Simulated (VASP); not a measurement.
# NiO (Fm-3m) in VASP: notebook

NiO is run at these levels: LDA+U; tasks: single point.

Program: VASP 6.6.1. These are calculated values, not measurements. Logs are shortened: lines on timing, memory, paths and dates and some standing lists are left out, and cuts for length are marked.

### Step 1. The cell of the first run

The structure is cubic, space group Fm-3m (No. 225). Conventional cell: a = 4.183 Å, b = 4.183 Å, c = 4.183 Å, α = 90.00°, β = 90.00°, γ = 90.00°. Ni (site symmetry m-3m) has 6 O at 2.09 Å within 2.8 Å. O (site symmetry m-3m) has 6 Ni at 2.09 Å within 2.8 Å.

### Step 2. Single point, LDA+U, collinear spin, ferromagnetic start

The input, INCAR:

```
SYSTEM = NiO
ALGO     = Normal         ! electronic algorithm
EDIFF    = 1E-6           ! SCF threshold, eV
ENCUT    = 600            ! plane-wave cutoff, eV
GGA      = CA             ! functional
GGA_COMPAT= .False.      
ISIF     = 2              ! what is computed and relaxed
ISMEAR   = 0              ! smearing method
ISPIN    = 2              ! spin polarisation
LASPH    = .True.         ! aspherical terms in the spheres
LCHARG   = .True.         ! write CHGCAR
LDAU     = .True.         ! DFT+U
LDAUJ    = 0 0          
LDAUL    = 2 -1           ! shell
LDAUPRINT= 1            
LDAUTYPE = 2            
LDAUU    = 1 0            ! U, eV
LELF     = .True.         ! ELF
LMAXMIX  = 4              ! l up to which the mixer works
LORBIT   = 11             ! projections on sites
LREAL    = .False.        ! projectors in reciprocal space
LVHAR    = .True.       
LWAVE    = .False.        ! write WAVECAR
MAGMOM   = 2 0            ! initial moments
NBANDS   = 19             ! bands
NELM     = 200            ! most SCF steps
PREC     = Accurate       ! precision mode
SIGMA    = 0.05           ! smearing width, eV
```

The input, KPOINTS:

```
k-points
0
Gamma
  8 8 8
  0 0 0
```

The input, POSCAR:

```
NiO
1.0
    0.0000000000      2.0913095100      2.0913095100
    2.0913095100      0.0000000000      2.0913095100
    2.0913095100      2.0913095100      0.0000000000
Ni O
1 1
Direct
    0.0000000000      0.0000000000      0.0000000000
    0.5000000000      0.5000000000      0.5000000000
```

Potentials or basis: VASP PAW LDA potentials, release 64 (Ni, O).

Launch:

```bash
$ cat potpaw_LDA.64/Ni/POTCAR potpaw_LDA.64/O/POTCAR > POTCAR
$ mpirun -np 1 vasp_std > vasp.out
```

OUTCAR:

```text
SYSTEM = NiO
   EDIFF = 1E-6
   ENCUT = 600
   GGA = CA
   ISIF = 2
   ISMEAR = 0
   ISPIN = 2
   LASPH = .True.
   LORBIT = 11
   LREAL = .False.
   NELM = 200
   PREC = Accurate

 ion  position               nearest neighbor table
   1  0.000  0.000  0.000-   2 2.09   2 2.09   2 2.09   2 2.09   2 2.09   2 2.09
   2  0.500  0.500  0.500-   1 2.09   1 2.09   1 2.09   1 2.09   1 2.09   1 2.09

  LATTYP: Found a face centered cubic cell.
 ALAT       =     4.1826190200

  Lattice vectors:

 A1 = (   0.0000000000,   2.0913095100,   2.0913095100)
 A2 = (   2.0913095100,   0.0000000000,   2.0913095100)
 A3 = (   2.0913095100,   2.0913095100,   0.0000000000)

Analysis of symmetry for initial positions (statically):
=====================================================================
 Subroutine PRICEL returns:
 Original cell was already a primitive cell.

 Routine SETGRP: Setting up the symmetry group for a
 face centered cubic supercell.

 Subroutine GETGRP returns: Found 48 space group operations
 (whereof 48 operations were pure point group operations)
 out of a pool of 48 trial point group operations.

The static configuration has the point symmetry O_h .

Analysis of symmetry for dynamics (positions and initial velocities):
=====================================================================
 Subroutine PRICEL returns:
 Original cell was already a primitive cell.

 Routine SETGRP: Setting up the symmetry group for a
 face centered cubic supercell.

 Subroutine GETGRP returns: Found 48 space group operations
 (whereof 48 operations were pure point group operations)
 out of a pool of 48 trial point group operations.

The dynamic configuration has the point symmetry O_h .

Analysis of structural, dynamic, and magnetic symmetry:
=====================================================================
 Subroutine PRICEL returns:
 Original cell was already a primitive cell.

 Routine SETGRP: Setting up the symmetry group for a
 face centered cubic supercell.

 Subroutine GETGRP returns: Found 48 space group operations
 (whereof 48 operations were pure point group operations)
 out of a pool of 48 trial point group operations.

The overall configuration has the point symmetry O_h .

 Subroutine INISYM returns: Found 48 space group operations
 (whereof 48 operations are pure point group operations),
 and found     1 'primitive' translations

----------------------------------------------------------------------------------------

                                     Primitive cell

  volume of cell :      18.2930

  direct lattice vectors                    reciprocal lattice vectors
     0.000000000  2.091309510  2.091309510    -0.239084649  0.239084649  0.239084649
     2.091309510  0.000000000  2.091309510     0.239084649 -0.239084649  0.239084649
     2.091309510  2.091309510  0.000000000     0.239084649  0.239084649 -0.239084649

  length of vectors
     2.957558272  2.957558272  2.957558272     0.414106759  0.414106759  0.414106759

  position of ions in fractional coordinates (direct lattice)
     0.000000000  0.000000000  0.000000000
     0.500000000  0.500000000  0.500000000

  ion indices of the primitive-cell ions
   primitive index   ion index
                 1           1
                 2           2

----------------------------------------------------------------------------------------

 KPOINTS: k-points

Automatic generation of k-mesh.
 Grid dimensions read from file:
 generate k-points for:    8    8    8

[... 62 lines left out ...]
   NELM   =    200;   NELMIN=  2; NELMDL= -5     # of ELM steps
   EDIFF  = 0.1E-05   stopping-criterion for ELM
   LREAL  =      F    real-space projection
   EDIFFG = 0.1E-04   stopping-criterion for IOM
   NSW    =      0    number of steps for IOM
   IBRION =     -1    ionic relax: 0-MD 1-quasi-New 2-CG
   NFREE  =      0    steps in history (QN), initial steepest desc. (CG)
   ISIF   =      2    stress and relaxation
   ISYM   =      2    0-nonsym 1-usesym 2-fastsym
   POTIM  = 0.5000    time-step for ionic-motion
   TEBEG  =    0.0;   TEEND  =   0.0 temperature during run
   PSTRESS=    0.0 pullay stress
   NELECT =      16.0000    total number of electrons
   NUPDOWN=      -1.0000    fix difference up-down
   EMIN   =  10.00;   EMAX   =-10.00  energy-range for DOS
   EFERMI =   0.00;   METHOD = LEGACY
   ISMEAR =     0;   SIGMA  =   0.05  broadening in eV -4-tet -1-fermi 0-gaus
   EFERMI_NEDOS =   21; number of points for ismear=-14 and -15
   IALGO  =     38    algorithm
   IMIX   =      4    mixing-type and parameters
     AMIX     =   0.40;   BMIX     =  1.00
     AMIX_MAG =   1.60;   BMIX_MAG =  1.00
  volume/ion in A,a.u.               =       9.15        61.72
  Fermi-wavevector in a.u.,A,eV,Ry     =   1.565621  2.958594 33.350161  2.451168
  Thomas-Fermi vector in A             =   2.668070
   LORBIT       =     11    0 simple, 1 ext, 2 COOP (PROOUT), +10 PAW based schemes
 LDA+U is selected, type is set to LDAUTYPE =  2
   angular momentum for each species LDAUL =     2   -1
   U (eV)           for each species LDAUU =   1.0  0.0
   J (eV)           for each species LDAUJ =   0.0  0.0
   GGA     = CA    functional components
   LHFCALC =     F    Hartree Fock is set to
   AEXX    =    0.0000 exact exchange contribution
   IVDW    =     0    specifies the selected vdW correction
   LEPSILON=     F    determine dielectric tensor
   LRPA    =     F    only Hartree local field effects (RPA)
 spin polarized calculation
 Gauss-broadening in eV      SIGMA  =   0.05
  energy-cutoff  :      600.00
  volume of cell :       18.29
 maximum number of plane-waves:       620
   NGX = 11   NGY = 11   NGZ = 11

atom =   1  type =  1  l = 2

 onsite density matrix

spin component  1

  0.9614 -0.0000  0.0000  0.0000 -0.0000
 -0.0000  0.9614 -0.0000 -0.0000  0.0000
  0.0000 -0.0000  0.9136 -0.0000  0.0000
  0.0000 -0.0000 -0.0000  0.9614 -0.0000
 -0.0000  0.0000  0.0000 -0.0000  0.9136

spin component  2

  0.9520 -0.0000 -0.0000  0.0000 -0.0000
 -0.0000  0.9520  0.0000 -0.0000  0.0000
 -0.0000  0.0000  0.3909  0.0000  0.0000
  0.0000 -0.0000  0.0000  0.9520 -0.0000
 -0.0000  0.0000  0.0000 -0.0000  0.3909

 occupancies and eigenvectors

  o =  0.3909  v =  0.0000  0.0000  0.0000  0.0000  0.0000  0.0000 -0.0000  0.9918  0.0000  0.1279      0.0000  0.0000  0.0000  0.0000  0.0000  0.0000  0.0000  0.0000  0.0000  0.0000
  o =  0.3909  v =  0.0000  0.0000  0.0000  0.0000  0.0000  0.0000 -0.0000  0.1279  0.0000 -0.9918      0.0000  0.0000  0.0000  0.0000  0.0000  0.0000  0.0000  0.0000  0.0000  0.0000
  o =  0.9136  v =  0.0000  0.0000  0.9538 -0.0000 -0.3004  0.0000  0.0000  0.0000  0.0000  0.0000      0.0000  0.0000  0.0000  0.0000  0.0000  0.0000  0.0000  0.0000  0.0000  0.0000
  o =  0.9136  v =  0.0000  0.0000  0.3004 -0.0000  0.9538  0.0000  0.0000  0.0000  0.0000  0.0000      0.0000  0.0000  0.0000  0.0000  0.0000  0.0000  0.0000  0.0000  0.0000  0.0000
  o =  0.9520  v =  0.0000  0.0000  0.0000  0.0000  0.0000  1.0000  0.0000  0.0000  0.0000  0.0000      0.0000  0.0000  0.0000  0.0000  0.0000  0.0000  0.0000  0.0000  0.0000  0.0000
  o =  0.9520  v =  0.0000  0.0000  0.0000  0.0000  0.0000  0.0000 -0.1582  0.0000 -0.9874  0.0000      0.0000  0.0000  0.0000  0.0000  0.0000  0.0000  0.0000  0.0000  0.0000  0.0000
  o =  0.9520  v =  0.0000  0.0000  0.0000  0.0000  0.0000  0.0000 -0.9874  0.0000  0.1582  0.0000      0.0000  0.0000  0.0000  0.0000  0.0000  0.0000  0.0000  0.0000  0.0000  0.0000
  o =  0.9614  v =  1.0000  0.0000  0.0000  0.0000  0.0000  0.0000  0.0000  0.0000  0.0000  0.0000      0.0000  0.0000  0.0000  0.0000  0.0000  0.0000  0.0000  0.0000  0.0000  0.0000
  o =  0.9614  v =  0.0000 -0.7171  0.0000  0.6969 -0.0000  0.0000  0.0000  0.0000  0.0000  0.0000      0.0000  0.0000  0.0000  0.0000  0.0000  0.0000  0.0000  0.0000  0.0000  0.0000
  o =  0.9614  v =  0.0000 -0.6969 -0.0000 -0.7171  0.0000  0.0000  0.0000  0.0000  0.0000  0.0000      0.0000  0.0000  0.0000  0.0000  0.0000  0.0000  0.0000  0.0000  0.0000  0.0000

 number of electron      16.0000005 magnetization       1.2968361

 Free energy of the ion-electron system (eV)
  ---------------------------------------------------
  ext. energy  EPLUGINS =         0.00000000
  ---------------------------------------------------
  free energy    TOTEN  =       -12.74979162 eV

  energy without entropy =      -12.74624448  energy(sigma->0) =      -12.74801805

 E-fermi :   7.3305     XC(G=0): -13.1401

 val. band max:        7.2989343797   @ k =   0.3750   0.2500   0.0000
 cond. band min:       7.3417281471   @ k =  -0.2500   0.5000   0.2500
 fundamental gap:      0.0427937674
 Fermi energy:         7.3304790587

 spin component 1

 k-point     1 :       0.0000    0.0000    0.0000
  band No.  band energies     occupation
      1     -12.6410      1.00000
      2       4.4112      1.00000
      3       4.4112      1.00000
      4       4.4112      1.00000
      5       4.5434      1.00000
      6       4.5434      1.00000
[... 1049 lines left out ...]
     18      38.1048      0.00000
     19      38.8771      0.00000

 [... further k-points ...]

------------------------ aborting loop because EDIFF is reached ----------------------------------------

  FORCE on cell =-STRESS in cart. coord.  units (eV):
  Direction    XX          YY          ZZ          XY          YZ          ZX
  --------------------------------------------------------------------------------------
  -------------------------------------------------------------------------------------
  Total       -2.1772375     -2.1772375     -2.1772375      0.0000000      0.0000000      0.0000000
  in kB     -190.6915507   -190.6915507   -190.6915507      0.0000000      0.0000000      0.0000000
  external PRESSURE =    -190.6915507 kB  Pullay stress =       0.0000000 kB

 VOLUME and BASIS-vectors are now :
 -----------------------------------------------------------------------------
  energy-cutoff  :      600.00
  volume of cell :       18.29
      direct lattice vectors                 reciprocal lattice vectors
     0.000000000  2.091309510  2.091309510    -0.239084649  0.239084649  0.239084649
     2.091309510  0.000000000  2.091309510     0.239084649 -0.239084649  0.239084649
     2.091309510  2.091309510  0.000000000     0.239084649  0.239084649 -0.239084649

 POSITION                                       TOTAL-FORCE (eV/Angst)
 -----------------------------------------------------------------------------------
      0.00000      0.00000      0.00000        -0.000000     -0.000000     -0.000000
      2.09131      2.09131      2.09131         0.000000      0.000000      0.000000
 -----------------------------------------------------------------------------------
    total drift:                                0.000000     -0.000000     -0.000000

  FREE ENERGIE OF THE ION-ELECTRON SYSTEM (eV)
  ---------------------------------------------------
  free  energy   TOTEN  =       -12.7497916198 eV

  energy  without entropy=      -12.7462444781  energy(sigma->0) =      -12.74801805

 total charge

# of ion       s       p       d       tot
------------------------------------------
    1        0.332   0.400   8.323   9.055
    2        1.545   3.369   0.000   4.914
--------------------------------------------------
tot          1.876   3.770   8.323  13.969

 magnetization (x)

# of ion       s       p       d       tot
------------------------------------------
    1        0.011   0.013   1.075   1.098
    2        0.024   0.145   0.000   0.168
--------------------------------------------------
tot          0.035   0.158   1.075   1.267
```

It took 22 s on 1 thread of Intel Xeon (Emerald Rapids), shared host; peak memory 0.15 GiB.

Results:

* Free energy: -12.7498 eV
* Pressure: -19.1 GPa
* Net moment: 1.30 μB per cell
* Site moments: Ni +1.10; O +0.17 μB
* Valence electrons inside the program's atomic spheres: Ni 9.05; O 4.91

Levels at points of the mesh, in eV from the Fermi level:
Spin up:
| k point | band 5 | band 6 | band 7 | band 8 | band 9 | band 10 | band 11 | band 12 | band 13 | band 14 |
| --- | --- | --- | --- | --- | --- | --- | --- | --- | --- | --- |
| (0.00, 0.00, 0.00) | -2.79 | -2.79 | -2.62 | -2.62 | -2.62 | 1.71 | 17.85 | 18.70 | 18.70 | 18.70 |
| (0.50, 0.00, 0.00) | -1.88 | -1.88 | -1.36 | 0.54 | 0.54 | 5.67 | 9.94 | 13.99 | 13.99 | 21.16 |
| (0.50, 0.50, 0.00) | -3.51 | -2.43 | -1.85 | -1.59 | -1.59 | 6.21 | 10.52 | 12.12 | 16.51 | 16.51 |
Spin down:
```tsv
k point	band 3	band 4	band 5	band 6	band 7	band 8	band 9	band 10	band 11	band 12
(0.00, 0.00, 0.00)	-2.60	-2.60	-1.90	-1.90	-1.90	-0.82	-0.82	1.95	17.87	18.94
(0.50, 0.00, 0.00)	-4.91	-4.91	-1.01	-1.01	-0.62	1.99	1.99	5.82	10.28	14.22
(0.50, 0.50, 0.00)	-3.92	-3.92	-2.88	-0.80	-0.80	-0.41	0.15	6.52	10.76	12.41
```

Eigenvalues of the final occupation matrices:
```csv
site,spin,trace,eigenvalues
site 1 d,1,4.71,0.91 0.91 0.96 0.96 0.96
site 1 d,2,3.64,0.39 0.39 0.95 0.95 0.95
```

Caveat: the cell stands under tension; a cell with one magnetic atom can't hold antiferromagnetic order, which such compounds often take. The state reached can hang on the start; a lower one may exist.

### Step 3. Single point, LDA+U, collinear spin, ferromagnetic start

The input, INCAR:

```
SYSTEM = NiO
PREC = Accurate
ENCUT = 600
EDIFF = 1E-6
ISMEAR = 0
SIGMA = 0.05
LREAL = .False.
LASPH = .True.
NELM = 200
ALGO = Normal
ISIF = 2
LWAVE = .False.
LCHARG = .False.
ISPIN = 2
MAGMOM = 1.59 0.35
LORBIT = 11
LMAXMIX = 4
LDAU = .True.
LDAUTYPE = 2
LDAUL = 2 -1
LDAUU = 1 0
LDAUJ = 0 0
LDAUPRINT = 1
GGA = CA
NBANDS = 19
GGA_COMPAT = .False.
```

The input, KPOINTS:

```
regular mesh
0
Gamma
  8 8 8
  0 0 0
```

POSCAR is that of step 2.

Potentials or basis: VASP PAW LDA potentials, release 64 (Ni, O).

Launch:

```bash
$ cat potpaw_LDA.64/Ni/POTCAR potpaw_LDA.64/O/POTCAR > POTCAR
$ mpirun -np 1 vasp_std > vasp.out
```

OUTCAR:

```text
SYSTEM = NiO
   PREC = Accurate
   ENCUT = 600
   EDIFF = 1E-6
   ISMEAR = 0
   LREAL = .False.
   LASPH = .True.
   NELM = 200
   ISIF = 2
   ISPIN = 2
   LORBIT = 11
   GGA = CA

 ion  position               nearest neighbor table
   1  0.000  0.000  0.000-   2 2.09   2 2.09   2 2.09   2 2.09   2 2.09   2 2.09
   2  0.500  0.500  0.500-   1 2.09   1 2.09   1 2.09   1 2.09   1 2.09   1 2.09

  LATTYP: Found a face centered cubic cell.
 ALAT       =     4.1826190200

  Lattice vectors:

 A1 = (   0.0000000000,   2.0913095100,   2.0913095100)
 A2 = (   2.0913095100,   0.0000000000,   2.0913095100)
 A3 = (   2.0913095100,   2.0913095100,   0.0000000000)

Analysis of symmetry for initial positions (statically):
=====================================================================
 Subroutine PRICEL returns:
 Original cell was already a primitive cell.

 Routine SETGRP: Setting up the symmetry group for a
 face centered cubic supercell.

 Subroutine GETGRP returns: Found 48 space group operations
 (whereof 48 operations were pure point group operations)
[... 1282 lines left out ...]
     19      39.0064      0.00000

 [... further k-points ...]

------------------------ aborting loop because EDIFF is reached ----------------------------------------

  FORCE on cell =-STRESS in cart. coord.  units (eV):
  Direction    XX          YY          ZZ          XY          YZ          ZX
  --------------------------------------------------------------------------------------
  -------------------------------------------------------------------------------------
  Total       -1.6803320     -1.6803320     -1.6803320      0.0000000      0.0000000      0.0000000
  in kB     -147.1704929   -147.1704929   -147.1704929      0.0000000      0.0000000      0.0000000
  external PRESSURE =    -147.1704929 kB  Pullay stress =       0.0000000 kB

 VOLUME and BASIS-vectors are now :
 -----------------------------------------------------------------------------
  energy-cutoff  :      600.00
  volume of cell :       18.29
      direct lattice vectors                 reciprocal lattice vectors
     0.000000000  2.091309510  2.091309510    -0.239084649  0.239084649  0.239084649
     2.091309510  0.000000000  2.091309510     0.239084649 -0.239084649  0.239084649
     2.091309510  2.091309510  0.000000000     0.239084649  0.239084649 -0.239084649

 POSITION                                       TOTAL-FORCE (eV/Angst)
 -----------------------------------------------------------------------------------
      0.00000      0.00000      0.00000         0.000000     -0.000000     -0.000000
      2.09131      2.09131      2.09131        -0.000000      0.000000      0.000000
 -----------------------------------------------------------------------------------
    total drift:                                0.000000     -0.000000     -0.000000

  FREE ENERGIE OF THE ION-ELECTRON SYSTEM (eV)
  ---------------------------------------------------
  free  energy   TOTEN  =       -12.7618704779 eV

  energy  without entropy=      -12.7599210676  energy(sigma->0) =      -12.76089577

 total charge

# of ion       s       p       d       tot
------------------------------------------
    1        0.336   0.408   8.280   9.025
    2        1.540   3.394   0.000   4.934
--------------------------------------------------
tot          1.876   3.802   8.280  13.959

 magnetization (x)

# of ion       s       p       d       tot
------------------------------------------
    1        0.010   0.016   1.418   1.444
    2        0.028   0.257   0.000   0.285
--------------------------------------------------
tot          0.038   0.273   1.418   1.729
```

It took 20 s on 1 thread of Intel Xeon (Emerald Rapids), shared host; peak memory 0.14 GiB.

Results:

- Free energy: -12.7619 eV
- Pressure: -14.7 GPa
- Net moment: 1.78 μB per cell
- Site moments: Ni +1.44; O +0.28 μB
- Valence electrons inside the program's atomic spheres: Ni 9.03; O 4.93

Eigenvalues of the final occupation matrices:
```
    site  spin  trace               eigenvalues
site 1 d     1   4.86  0.96 0.96 0.96 0.98 0.98
site 1 d     2   3.44  0.29 0.29 0.95 0.95 0.95
```

Caveat: the cell stands under tension; a cell with one magnetic atom can't hold antiferromagnetic order, which such compounds often take.

(Continued in part 2 of 2.)
